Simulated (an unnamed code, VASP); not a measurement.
Sn: VASP beside the unnamed code

The input POSCAR:

```
Sn
1.0
   -1.8142268250      1.7755470000      2.4030872125
    1.6388511750     -1.7755470000      2.2735967875
    1.8142268250      1.7755470000     -2.4030872125
Sn
1
Direct
    0.0000000000      0.0000000000      0.0000000000
```

File INCAR.step1:

```
ALGO     = Normal         # electronic algorithm
EDIFF    = 1E-4           # SCF threshold, eV
ENCUT    = 520            # plane-wave cutoff, eV
GGA      = PE             # functional
ISMEAR   = 0              # smearing method
LASPH    = T              # aspherical terms in the spheres
LCHARG   = F              # write CHGCAR
LREAL    = F              # projectors in reciprocal space
LWAVE    = T              # write WAVECAR
NBANDS   = 13             # bands
NELM     = 60             # most SCF steps
PREC     = Accurate       # precision mode
SIGMA    = 0.15           # smearing width, eV
```

File INCAR.step2:

```
ALGO     = Normal         # electronic algorithm
EDIFF    = 1E-6           # SCF threshold, eV
ENCUT    = 520            # plane-wave cutoff, eV
ISIF     = 2              # what is computed and relaxed
ISMEAR   = 0              # smearing method
ISTART   = 1            
LASPH    = T              # aspherical terms in the spheres
LCHARG   = F              # write CHGCAR
LMIXTAU  = T            
LREAL    = F              # projectors in reciprocal space
LWAVE    = F              # write WAVECAR
METAGGA  = R2SCAN         # meta-GGA
NBANDS   = 13             # bands
NELM     = 60             # most SCF steps
PREC     = Accurate       # precision mode
SIGMA    = 0.15           # smearing width, eV
```

File KPOINTS:

```
k-points
0
Gamma
  20 20 20
```

Input for the unnamed code:

```yaml
crystal:
  lattice:
    - [-1.814226825, 1.775547, 2.4030872125]
    - [1.638851175, -1.775547, 2.2735967875]
    - [1.814226825, 1.775547, -2.4030872125]
  atoms:
    - { symbol: Sn, position: [0.0, 0.0, 0.0] }
basis:
  ecutwfc: 500
kpoints:
  mp_grid: { grid: [20, 20, 20] }
hamiltonian:
  xc: r2scan
scf:
  occupations: { method: gaussian, width: 0.15 }
output:
  forces: true
  stress: true
  eigenvalues: true
```

Change from the starting cell: strain -0.0750 x Voigt [0, 0, 0, 0, 1, 0], atoms carried along.

Alike in both runs: task single point; functional r2SCAN; k mesh 20 × 20 × 20; occupations gaussian, width 0.15 eV; no spin polarisation.

```csv
,VASP,unnamed code
version,VASP 6.6.1,unnamed code
potentials or method,"VASP PAW PBE potentials, release 64 (Sn_d)","scalar-relativistic, plane waves, PAW"
plane-wave cutoff (eV),520,500
valence electrons in the cell,14,14
```

```csv
,VASP,unnamed code,unnamed code less VASP
gap on the k mesh at the Fermi level (eV),none,none,-
pressure (GPa),-2.0,-2.0,+0.03
"traceless stress, the component that is largest in VASP (GPa)",0.83,0.82,-0.006
```

VASP's potentials were made for PBE, not for r2SCAN. A gap of «none» marks a metal or a gap that the smearing closes. The functional is the same, so the differences come from potentials, cutoffs and numerics.

How long it took:

- unnamed code: 224 s of wall time on 1 thread of an Intel Xeon at 2.5 GHz (Skylake/Cascade Lake), started by `dft run input.yaml --threads 1 --pin off --max-ram 2560MiB --backend cpu --events-out ev --progress --plain --runs-dir out`.

Each run was timed once on a shared host, so it is rough. A time includes anything else that the run computed. The unnamed code was a development build.
